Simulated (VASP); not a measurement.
# Cd8I15 (a cell with a defect) in VASP: further runs

Cd8I15 (a cell with a defect) is run at these levels: PBE; tasks: single point, relaxation of the atoms.

Everything below comes from runs of VASP 6.6.1. Logs are shortened: lines on timing, memory, paths and dates and some standing lists are left out, and cuts for length are marked.

## 1. The cell of the first run

The cell holds a defect, 23 atoms: a = 8.660 Å, b = 8.660 Å, c = 15.617 Å, α = 90.00°, β = 90.00°, γ = 120.00°.

## 2. Single point, PBE (atoms taken out, then relaxed in part)

File INCAR:

```
SYSTEM = Cd8I15
PREC = Accurate ; ENCUT = 520
EDIFF = 1E-6 ; ISMEAR = 0
SIGMA = 0.01 ; LREAL = Auto
LASPH = .True. ; NELM = 60
ALGO = Normal ; ISIF = 2
LWAVE = .False. ; LCHARG = .False.
GGA = PE ; NBANDS = 118
NELECT = 200.0 ; LUSENCCL = .False.
```

File KPOINTS:

```
regular mesh
0
Gamma
  2 2 2
  0 0 0
```

File POSCAR:

```
Cd8I15
1.0
    8.6603167073      0.0000000000      0.0000000000
   -4.3301583536      7.5000542733      0.0000000000
    0.0000000000      0.0000000000     15.6170071575
Cd I
8 15
Direct
    0.1848718818      0.3697437636      0.4908718211
    0.1848718818      0.8151281182      0.4908718211
    0.6666666667      0.3333333333      0.5094621266
    0.6302562364      0.8151281182      0.4908718211
    0.3327482829      0.1663741414     -0.0001763472
    0.3333333333      0.6666666667     -0.0002436280
    0.8336258586      0.1663741414     -0.0001763472
    0.8336258586      0.6672517171     -0.0001763472
    0.0110752682      0.5055376341      0.6117682436
    0.4944623659     -0.0110752682      0.6117682436
    0.4944623659      0.5055376341      0.6117682436
    0.0000000000      0.0000000000      0.1100920512
   -0.0000609076      0.4999695462      0.1100123477
    0.5000304538      0.0000609076      0.1100123477
    0.5000304538      0.4999695462      0.1100123477
    0.3249226337      0.1624613168      0.4021756509
    0.3333333333      0.6666666667      0.3674691073
    0.8375386832      0.1624613168      0.4021756509
    0.8375386832      0.6750773663      0.4021756509
    0.1666716625      0.3333433250      0.8897741523
    0.1666716625      0.8333283375      0.8897741523
    0.6666666667      0.3333333333      0.8899140196
    0.6666566750      0.8333283375      0.8897741523
```

Potentials or basis: VASP PAW PBE potentials, release 64 (Cd, I).

Launch:

```console
$ cat potpaw_PBE.64/Cd/POTCAR potpaw_PBE.64/I/POTCAR > POTCAR
$ mpirun -np 1 vasp_std > vasp.out
```

OUTCAR:

```text
SYSTEM = Cd8I15
   PREC = Accurate
   ENCUT = 520
   EDIFF = 1E-6
   ISMEAR = 0
   LREAL = Auto
   LASPH = .True.
   NELM = 60
   ISIF = 2
   GGA = PE
   NELECT = 200.0

 ion  position               nearest neighbor table
   1  0.185  0.370  0.491-  17 2.95  18 2.96  16 2.96   9 3.00  11 3.00
   2  0.185  0.815  0.491-  17 2.95  16 2.96  19 2.96   9 3.00  10 3.00
   3  0.667  0.333  0.509-  10 3.04   9 3.04  11 3.04  19 3.06  18 3.06  16 3.06
   4  0.630  0.815  0.491-  17 2.95  18 2.96  19 2.96  11 3.00  10 3.00
   5  0.333  0.166  1.000-  21 3.03  20 3.03  12 3.03  22 3.04  14 3.04  15 3.04
   6  0.333  0.667  1.000-  21 3.03  20 3.03  23 3.03  14 3.04  13 3.04  15 3.04
   7  0.834  0.166  1.000-  23 3.03  20 3.03  12 3.03  22 3.04  13 3.04  14 3.04
   8  0.834  0.667  1.000-  21 3.03  23 3.03  12 3.03  22 3.04  13 3.04  15 3.04
   9  0.011  0.506  0.612-   2 3.00   1 3.00   3 3.04
  10  0.494  0.989  0.612-   4 3.00   2 3.00   3 3.04
  11  0.494  0.506  0.612-   4 3.00   1 3.00   3 3.04
  12  0.000  0.000  0.110-   7 3.03   8 3.03   5 3.03
  13  1.000  0.500  0.110-   6 3.04   8 3.04   7 3.04
  14  0.500  0.000  0.110-   6 3.04   5 3.04   7 3.04
  15  0.500  0.500  0.110-   6 3.04   5 3.04   8 3.04
  16  0.325  0.162  0.402-   2 2.96   1 2.96   3 3.06
  17  0.333  0.667  0.367-   2 2.95   1 2.95   4 2.95
  18  0.838  0.162  0.402-   4 2.96   1 2.96   3 3.06
  19  0.838  0.675  0.402-   2 2.96   4 2.96   3 3.06
  20  0.167  0.333  0.890-   7 3.03   5 3.03   6 3.03
  21  0.167  0.833  0.890-   5 3.03   8 3.03   6 3.03
  22  0.667  0.333  0.890-   8 3.04   7 3.04   5 3.04
  23  0.667  0.833  0.890-   7 3.03   8 3.03   6 3.03

  LATTYP: Found a hexagonal cell.
 ALAT       =     8.6603167073
 C/A-ratio  =     1.8032836079

  Lattice vectors:

 A1 = (   8.6603167073,   0.0000000000,   0.0000000000)
 A2 = (  -4.3301583536,   7.5000542733,   0.0000000000)
 A3 = (   0.0000000000,   0.0000000000,  15.6170071575)

Analysis of symmetry for initial positions (statically):
=====================================================================
 Subroutine PRICEL returns:
 Original cell was already a primitive cell.

 Routine SETGRP: Setting up the symmetry group for a
 hexagonal supercell.

 Subroutine GETGRP returns: Found  6 space group operations
 (whereof  6 operations were pure point group operations)
 out of a pool of 24 trial point group operations.

The static configuration has the point symmetry C_3v.

Analysis of symmetry for dynamics (positions and initial velocities):
=====================================================================
 Subroutine PRICEL returns:
 Original cell was already a primitive cell.

 Routine SETGRP: Setting up the symmetry group for a
 hexagonal supercell.

 Subroutine GETGRP returns: Found  6 space group operations
 (whereof  6 operations were pure point group operations)
 out of a pool of 24 trial point group operations.

The dynamic configuration has the point symmetry C_3v.

 Subroutine INISYM returns: Found  6 space group operations
 (whereof  6 operations are pure point group operations),
 and found     1 'primitive' translations

----------------------------------------------------------------------------------------

                                     Primitive cell

  volume of cell :    1014.3691

  direct lattice vectors                    reciprocal lattice vectors
     8.660316707  0.000000000  0.000000000     0.115469218  0.066666184 -0.000000000
    -4.330158354  7.500054273  0.000000000     0.000000000  0.133332368  0.000000000
     0.000000000  0.000000000 15.617007157     0.000000000 -0.000000000  0.064032755

  length of vectors
     8.660316707  8.660316707 15.617007157     0.133332368  0.133332368  0.064032755

  position of ions in fractional coordinates (direct lattice)
     0.184871882  0.369743764  0.490871821
     0.184871882  0.815128118  0.490871821
     0.666666667  0.333333333  0.509462127
     0.630256236  0.815128118  0.490871821
     0.332748283  0.166374141  0.999823653
     0.333333333  0.666666667  0.999756372
[... 49 lines left out ...]
 non-spin polarized calculation
 Gauss-broadening in eV      SIGMA  =   0.01
  energy-cutoff  :      520.00
  volume of cell :     1014.37
 maximum number of plane-waves:     27348
   NGX = 33   NGY = 33   NGZ = 59

 number of electron     199.9999986 magnetization

 Free energy of the ion-electron system (eV)
  ---------------------------------------------------
  ext. energy  EPLUGINS =         0.00000000
  ---------------------------------------------------
  free energy    TOTEN  =       -42.93287261 eV

  energy without entropy =      -42.93287261  energy(sigma->0) =      -42.93287261

 E-fermi :   1.0004     XC(G=0):  -7.4026

 val. band max:        0.9129639508   @ k =   0.0000   0.0000   0.0000
 cond. band min:       1.8833981323   @ k =   0.0000   0.0000   0.0000
 fundamental gap:      0.9704341815
 Fermi energy:         1.0003752484

 k-point     1 :       0.0000    0.0000    0.0000
  band No.  band energies     occupation
      1     -12.2437      2.00000
      2     -11.9618      2.00000
      3     -11.7601      2.00000
      4     -11.7601      2.00000
      5     -11.7428      2.00000
      6     -11.7016      2.00000
[... 104 lines left out ...]
    111       4.9010      0.00000
    112       4.9010      0.00000

 k-point     2 :       0.5000    0.0000    0.0000
  band No.  band energies     occupation
      1     -12.1042      2.00000
      2     -11.9937      2.00000
      3     -11.8929      2.00000
      4     -11.7848      2.00000
      5     -11.7532      2.00000
      6     -11.6904      2.00000
[... 104 lines left out ...]
    111       4.9598      0.00000
    112       5.2187      0.00000

 k-point     3 :       0.0000    0.0000    0.5000
  band No.  band energies     occupation
      1     -12.2437      2.00000
      2     -11.9618      2.00000
      3     -11.7601      2.00000
      4     -11.7601      2.00000
      5     -11.7428      2.00000
      6     -11.7016      2.00000
[... 104 lines left out ...]
    111       4.8707      0.00000
    112       4.8707      0.00000

 k-point     4 :       0.5000    0.0000    0.5000
  band No.  band energies     occupation
      1     -12.1042      2.00000
      2     -11.9937      2.00000
      3     -11.8929      2.00000
      4     -11.7848      2.00000
      5     -11.7532      2.00000
      6     -11.6904      2.00000
[... 104 lines left out ...]
    111       4.9629      0.00000
    112       5.2288      0.00000
 [bands above 112 left out]

------------------------ aborting loop because EDIFF is reached ----------------------------------------

  FORCE on cell =-STRESS in cart. coord.  units (eV):
  Direction    XX          YY          ZZ          XY          YZ          ZX
  --------------------------------------------------------------------------------------
  -------------------------------------------------------------------------------------
  Total       -4.8417787     -4.8417787     -7.6813647     -0.0000000      0.0000000     -0.0000000
  in kB       -7.6475007     -7.6475007    -12.1325749     -0.0000000      0.0000000     -0.0000000
  external PRESSURE =      -9.1425254 kB  Pullay stress =       0.0000000 kB

 VOLUME and BASIS-vectors are now :
 -----------------------------------------------------------------------------
  energy-cutoff  :      520.00
  volume of cell :     1014.37
      direct lattice vectors                 reciprocal lattice vectors
     8.660316707  0.000000000  0.000000000     0.115469218  0.066666184 -0.000000000
    -4.330158354  7.500054273  0.000000000     0.000000000  0.133332368  0.000000000
     0.000000000  0.000000000 15.617007157     0.000000000 -0.000000000  0.064032755

 POSITION                                       TOTAL-FORCE (eV/Angst)
 -----------------------------------------------------------------------------------
      0.00000      2.77310      7.66595        -0.000000     -0.012704     -0.002311
     -1.92858      6.11351      7.66595        -0.011002      0.006352     -0.002311
      4.33016      2.50002      7.95627         0.000000     -0.000000      0.017211
      1.92858      6.11351      7.66595         0.011002      0.006352     -0.002311
      2.16128      1.24782     15.61425        -0.000638     -0.000368     -0.000966
     -0.00000      5.00004     15.61320         0.000000     -0.000000     -0.004026
[... 15 lines left out ...]
      4.33016      2.50002     13.89779         0.000000     -0.000000     -0.014385
      2.16501      6.25001     13.89561        -0.000405     -0.000234     -0.014472
 -----------------------------------------------------------------------------------
    total drift:                               -0.000003      0.000002     -0.001323

  FREE ENERGIE OF THE ION-ELECTRON SYSTEM (eV)
  ---------------------------------------------------
  free  energy   TOTEN  =       -42.9328726133 eV

  energy  without entropy=      -42.9328726133  energy(sigma->0) =      -42.93287261
```

Run time: 2.1 min. Hardware: 1 × NVIDIA H100 80GB with 1 thread of AMD EPYC 7R13 (Zen 3), shared host; peak memory 1.9 GiB.

Results:

* Free energy: -42.9329 eV
* Largest force: 0.036 eV/Å

Forces in eV/Å, atoms in the order of the input:
```
Cd   0.000 -0.013 -0.002
Cd  -0.011  0.006 -0.002
Cd   0.000  0.000  0.017
Cd   0.011  0.006 -0.002
Cd  -0.001  0.000 -0.001
Cd   0.000  0.000 -0.004
Cd   0.001  0.000 -0.001
Cd   0.000  0.001 -0.001
I   -0.005 -0.003  0.021
I    0.000  0.006  0.021
I    0.005 -0.003  0.021
I    0.000  0.000  0.015
I    0.000  0.000  0.017
I    0.000  0.000  0.017
I    0.000  0.000  0.017
I   -0.010 -0.006 -0.013
I    0.000  0.000 -0.036
I    0.010 -0.006 -0.013
I    0.000  0.011 -0.013
I    0.000  0.000 -0.014
I    0.000  0.000 -0.014
I    0.000  0.000 -0.014
I    0.000  0.000 -0.014
```

Caveat: the cell carries a net charge on a neutralising background, which shifts energy and pressure; the cell differs from its parent crystal (atoms taken out, then relaxed in part); the cell is charged against a uniform background, so pressure and absolute levels hang on convention; spin-orbit coupling is left out, which moves the levels of the heavy elements.

## 3. Single point, PBE, collinear spin (atoms taken out, then relaxed in part)

File INCAR:

```
ALGO = Normal ; EDIFF = 1E-6
ENCUT = 520 ; GGA = PE
ISIF = 2 ; ISMEAR = 0
ISPIN = 2 ; LASPH = True
LCHARG = False ; LORBIT = 11
LREAL = Auto ; LUSENCCL = False
LWAVE = False ; MAGMOM = 0.333 0.333 0 0.333 0 0 0 0 0 0 0 0 0 0 0 0 0 0 0 0 0 0 0
NBANDS = 122 ; NELM = 150
PREC = Accurate ; SIGMA = 0.01
```

File KPOINTS:

```
k-points
0
Gamma
  2 2 2
```

File POSCAR:

```
Cd8I15
1.0
    8.6603167073      0.0000000000      0.0000000000
   -4.3301583536      7.5000542733      0.0000000000
    0.0000000000      0.0000000000     15.6170071575
Cd I
8 15
Direct
    0.1803126197      0.3606252393      0.4936594830
    0.1803126197      0.8196873803      0.4936594830
    0.6666666667      0.3333333333      0.5081077223
    0.6393747607      0.8196873803      0.4936594830
    0.3330858173      0.1665429087     -0.0007581963
    0.3333333333      0.6666666667     -0.0006807516
    0.8334570913      0.1665429087     -0.0007581963
    0.8334570913      0.6669141827     -0.0007581963
    0.0025949315      0.5012974658      0.6152950825
    0.4987025342     -0.0025949315      0.6152950825
    0.4987025342      0.5012974658      0.6152950825
    0.0000000000      0.0000000000      0.1095457635
    0.0001171302      0.5000585651      0.1094529401
    0.4999414349     -0.0001171302      0.1094529401
    0.4999414349      0.5000585651      0.1094529401
    0.3335966365      0.1667983182      0.3970301657
    0.3333333333      0.6666666667      0.3727958078
    0.8332016818      0.1667983182      0.3970301657
    0.8332016818      0.6664033635      0.3970301657
    0.1667233712      0.3334467423      0.8890335058
    0.1667233712      0.8332766288      0.8890335058
    0.6666666667      0.3333333333      0.8890637974
    0.6665532577      0.8332766288      0.8890335058
```

Potentials or basis: VASP PAW PBE potentials, release 64 (Cd, I).

Launch:

```console
$ cat potpaw_PBE.64/Cd/POTCAR potpaw_PBE.64/I/POTCAR > POTCAR
$ mpirun -np 1 vasp_std > vasp.out
```

It took 4.3 min on 1 × NVIDIA H100 80GB with 1 thread of AMD EPYC 7R13 (Zen 3), shared host; peak memory 2.2 GiB.

It converged, with:

```
Free energy                                           : -40.6232 eV
Pressure                                              : 0.2 GPa
Largest force                                         : 0.036 eV/Å
Net moment                                            : 0.46 μB per cell
Site moments                                          : Cd +0.05, -0.00, +0.00 (each value once); I +0.01, +0.00 (each value once) μB
Valence electrons inside the program's atomic spheres : Cd 10.21, 10.18 (each value once); I 4.28, 4.29 (each value once)
```

Forces on the atoms (eV/Å):
```
Cd   0.000 -0.014 -0.001
Cd  -0.012  0.007 -0.001
Cd   0.000  0.000  0.009
Cd   0.012  0.007 -0.001
Cd   0.006  0.004  0.002
Cd   0.000  0.000  0.007
Cd  -0.006  0.004  0.002
Cd   0.000 -0.007  0.002
I   -0.004 -0.002  0.030
I    0.000  0.005  0.030
I    0.004 -0.002  0.030
I    0.000  0.000  0.012
I    0.003  0.002  0.015
I    0.000 -0.003  0.015
I   -0.003  0.002  0.015
I   -0.003 -0.002 -0.016
I    0.000  0.000 -0.036
I    0.003 -0.002 -0.016
I    0.000  0.004 -0.016
I    0.000 -0.002 -0.019
I   -0.002  0.001 -0.019
I    0.000  0.000 -0.022
I    0.002  0.001 -0.019
```

Stress tensor (GPa, compression positive):
```
0.31 0.00 0.00
0.00 0.31 0.00
0.00 0.00 0.07
```

Levels at points of the mesh, in eV from the Fermi level:
Spin up:
| k point | band 99 | band 100 | band 101 | band 102 | band 103 | band 104 |
| --- | --- | --- | --- | --- | --- | --- |
| (0.00, 0.00, 0.00) | -2.34 | -2.34 | -0.34 | -0.04 | -0.04 | 0.05 |
| (0.50, 0.00, 0.00) | -2.39 | -2.38 | 0.14 | 0.32 | 0.47 | 0.71 |
| (0.00, 0.00, 0.50) | -2.34 | -2.34 | -0.28 | -0.01 | -0.01 | 0.14 |
| (0.50, 0.00, 0.50) | -2.39 | -2.38 | 0.13 | 0.33 | 0.48 | 0.73 |
Spin down:
| k point | band 96 | band 97 | band 98 | band 99 | band 100 | band 101 | band 102 | band 103 | band 104 | band 105 |
| --- | --- | --- | --- | --- | --- | --- | --- | --- | --- | --- |
| (0.00, 0.00, 0.00) | -2.49 | -2.49 | -2.49 | -2.34 | -2.34 | -0.29 | 0.01 | 0.01 | 0.05 | 0.16 |
| (0.50, 0.00, 0.00) | -2.63 | -2.62 | -2.52 | -2.39 | -2.38 | 0.20 | 0.38 | 0.53 | 0.72 | 0.78 |
| (0.00, 0.00, 0.50) | -2.50 | -2.50 | -2.50 | -2.34 | -2.34 | -0.23 | 0.06 | 0.06 | 0.14 | 0.15 |
| (0.50, 0.00, 0.50) | -2.62 | -2.62 | -2.51 | -2.39 | -2.38 | 0.19 | 0.39 | 0.54 | 0.74 | 0.77 |

Caveat: the k points lie up to 0.42 Å⁻¹ apart; the cell differs from its parent crystal (atoms taken out, then relaxed in part); spin-orbit coupling is left out, which moves the levels of the heavy elements.

## 4. Relaxation of the atoms, PBE (atoms taken out)

File INCAR:

```
  PREC = Accurate
  ENCUT = 520
  EDIFF = 1E-7
  ISMEAR = 0
  SIGMA = 0.01
  LREAL = Auto
  LASPH = True
  NELM = 100
  ALGO = Normal
  ISIF = 2
  LWAVE = False
  LCHARG = False
  GGA = PE
  IBRION = 2
  NSW = 65
  EDIFFG = -0.025
  NELECT = 200.0
  LUSENCCL = False
```

File KPOINTS:

```
regular mesh
0
Gamma
  2 2 2
```

POSCAR is that of step 3.

Launch:

```console
$ cat potpaw_PBE.64/Cd/POTCAR potpaw_PBE.64/I/POTCAR > POTCAR
$ mpirun -np 1 vasp_std > vasp.out
```

It took 14 min on 1 × NVIDIA H100 80GB with 1 thread of AMD EPYC 7R13 (Zen 3), shared host; peak memory 1.9 GiB.

Results (log left out):

| Property | Result |
| --- | --- |
| Free energy | -42.9332 eV |
| Energy gained by relaxing | 4.3 meV/atom |
| Ionic steps | 10 |
| Largest force after relaxing | 0.014 eV/Å |

Forces in eV/Å, atoms in the order of the input:
```
Cd   0.000 -0.009 -0.011
Cd  -0.008  0.005 -0.011
Cd   0.000  0.000  0.008
Cd   0.008  0.005 -0.011
Cd  -0.001 -0.001  0.002
Cd   0.000  0.000  0.001
Cd   0.001 -0.001  0.002
Cd   0.000  0.001  0.002
I    0.010  0.006  0.005
I    0.000 -0.012  0.005
I   -0.010  0.006  0.005
I    0.000  0.000  0.003
I   -0.001  0.000  0.001
I    0.000  0.001  0.001
I    0.001  0.000  0.001
I    0.000  0.000  0.002
I    0.000  0.000 -0.002
I    0.000  0.000  0.002
I    0.000  0.001  0.002
I    0.000  0.000 -0.002
I    0.000  0.000 -0.002
I    0.000  0.000 -0.003
I    0.000  0.000 -0.002
```

Step by step:
```tsv
step	energy change (eV)	largest force (eV/Å)	pressure (GPa)
1	0.0000	0.3361	-1.24
2	-0.0287	0.2815	-1.19
3	-0.0782	0.2072	-1.02
4	-0.0821	0.3142	-0.95
5	-0.0905	0.1892	-0.95
6	-0.0940	0.0865	-0.94
7	-0.0941	0.0758	-0.94
8	-0.0966	0.0570	-0.95
9	-0.0993	0.0347	-0.95
10	-0.0999	0.0145	-0.96
```

Final structure:
```yaml
crystal:
  lattice:
    - [8.66032, 0.00000, 0.00000]
    - [-4.33016, 7.50005, 0.00000]
    - [0.00000, 0.00000, 15.61701]
  atoms:
    - { symbol: Cd, position: [0.18494, 0.36987, 0.49186] }
    - { symbol: Cd, position: [0.18494, 0.81506, 0.49186] }
    - { symbol: Cd, position: [0.66667, 0.33333, 0.50959] }
    - { symbol: Cd, position: [0.63013, 0.81506, 0.49186] }
    - { symbol: Cd, position: [0.33280, 0.16640, 0.99922] }
    - { symbol: Cd, position: [0.33333, 0.66667, 0.99906] }
    - { symbol: Cd, position: [0.83360, 0.16640, 0.99922] }
    - { symbol: Cd, position: [0.83360, 0.66720, 0.99922] }
    - { symbol: I, position: [0.01019, 0.50510, 0.61265] }
    - { symbol: I, position: [0.49490, 0.98981, 0.61265] }
    - { symbol: I, position: [0.49490, 0.50510, 0.61265] }
    - { symbol: I, position: [0.00000, 0.00000, 0.10959] }
    - { symbol: I, position: [0.99997, 0.49999, 0.10961] }
    - { symbol: I, position: [0.50001, 0.00003, 0.10961] }
    - { symbol: I, position: [0.50001, 0.49999, 0.10961] }
    - { symbol: I, position: [0.32425, 0.16213, 0.40260] }
    - { symbol: I, position: [0.33333, 0.66667, 0.36796] }
    - { symbol: I, position: [0.83787, 0.16213, 0.40260] }
    - { symbol: I, position: [0.83787, 0.67575, 0.40260] }
    - { symbol: I, position: [0.16668, 0.33337, 0.88897] }
    - { symbol: I, position: [0.16668, 0.83332, 0.88897] }
    - { symbol: I, position: [0.66667, 0.33333, 0.88905] }
    - { symbol: I, position: [0.66663, 0.83332, 0.88897] }
```

Levels at points of the mesh, in eV from the Fermi level:
| k point | band 98 | band 99 | band 100 | band 101 | band 102 | band 103 |
| --- | --- | --- | --- | --- | --- | --- |
| (0.00, 0.00, 0.00) | -0.21 | -0.05 | -0.05 | 0.92 | 1.15 | 1.23 |
| (0.50, 0.00, 0.00) | -0.37 | -0.09 | -0.09 | 1.35 | 1.55 | 1.72 |
| (0.00, 0.00, 0.50) | -0.21 | -0.05 | -0.05 | 0.94 | 1.22 | 1.25 |
| (0.50, 0.00, 0.50) | -0.37 | -0.09 | -0.09 | 1.35 | 1.55 | 1.72 |

Caveat: the cell carries a net charge on a neutralising background, which shifts energy and pressure; the cell differs from its parent crystal (atoms taken out); the cell is charged against a uniform background, so pressure and absolute levels hang on convention; spin-orbit coupling is left out, which moves the levels of the heavy elements.
